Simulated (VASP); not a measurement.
Input of a VASP 6.6.1 run:

File INCAR:

```
SYSTEM = Rh
PREC = Accurate
ENCUT = 500
EDIFF = 1E-6
ISMEAR = 0
SIGMA = 0.1
LREAL = .FALSE.
LASPH = .TRUE.
NELM = 120
ALGO = Normal
ISIF = 2
LWAVE = .FALSE.
LCHARG = .FALSE.
GGA = PE
NBANDS = 14
GGA_COMPAT = .FALSE.
```

Contents of KPOINTS:

```
Automatic mesh
0
G
  8 8 8
  0 0 0
```

File POSCAR:

```
Rh
1.0
    0.0000000000      1.8900000000      1.8900000000
    1.8900000000      0.0000000000      1.8900000000
    1.8900000000      1.8900000000      0.0000000000
Rh
1
Direct
    0.0000000000      0.0000000000      0.0000000000
```

Potentials or basis: VASP PAW PBE potentials, release 64 (Rh_pv).

Run with:

```sh
$ cat potpaw_PBE.64/Rh_pv/POTCAR > POTCAR
$ mpirun -np 1 vasp_std > vasp.out
```

**Question.** What does it give for the pressure?

**Answer.** 12.2 GPa.

**Question.** What does it give for the band gap on the k mesh?

**Answer.** Zero (an odd number of electrons rules out a gap without spin polarisation).

Caveat: the cell stands under pressure.

Timing: the PBE single point behind this took 5.5 s of wall time on one MPI rank of Intel Xeon (Emerald Rapids). The host was shared, so the time is rough.
